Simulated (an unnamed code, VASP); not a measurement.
Two plane-wave programs on LiSe

```
Se Li
1.0
     3.70027    0.00000    0.00000
    -1.85014    3.84101   -0.55162
     0.00000   -0.65146    7.07661
Se Li
3 3
Direct
  0.29995 0.93323 0.36483
  0.96653 0.26648 0.69819
  0.63328 0.59998 0.03146
  0.96660 0.26660 0.19810
  0.63323 0.59986 0.53155
  0.30009 0.93323 0.86483
```

Alike in both runs: task relaxation of cell and atoms; functional PBE; dispersion D3(BJ); k mesh 10 × 10 × 4; occupations gaussian, width 0.1 eV; no spin polarisation.

|  | VASP | unnamed code |
| --- | --- | --- |
| version | VASP 6.6.1 | unnamed code |
| potentials or method | VASP PAW PBE potentials, release 64 (Se, Li_sv) | scalar-relativistic, plane waves, PAW |
| plane-wave cutoff (eV) | 600 | 420 |
| valence electrons in the cell | 27 | 57 |

VASP gave:

| Property | Result |
| --- | --- |
| gap on the k mesh at the Fermi level, each at its own relaxed structure (eV) | none |
| relaxed volume (Å³/atom) | 16.54 |
| relaxed length of the cell vector where the two differ most in proportion (Å) | 7.107 |

Task: Estimate the unnamed code's values.

Result: gap on the k mesh at the Fermi level, each at its own relaxed structure (eV): none; relaxed volume (Å³/atom): 16.52; relaxed length of the cell vector where the two differ most in proportion (Å): 7.161.

A gap of «none» marks a metal or a gap that the smearing closes. VASP's potentials hold 27 valence electrons a cell and the unnamed code's 57, so a difference there can come from the potentials and not from the codes.

Noted on VASP's run: the cutoff is under 1.25 times that of the potentials, so the pressure is a little rough; the relaxation stopped at its first step, so nothing moved.

Time and hardware:

|  | VASP | unnamed code |
| --- | --- | --- |
| wall time | not given | 124 s |
| run on | 1 core | 2 threads |
| processor | AMD EPYC 9R45 (Zen 5) | Arm Neoverse N1 |
| launch command | `mpirun -np 1 vasp_std > vasp.out` | `dft run input.yaml --threads 2 --pin off --max-ram 5120MiB --backend cpu --events-out ev --progress --plain --runs-dir out` |

Each run was timed once on a host shared with other jobs, which can slow it. The unnamed code's time covers its whole relaxation, of 4 steps. The unnamed code was a development build. These times show the scale of the cost.
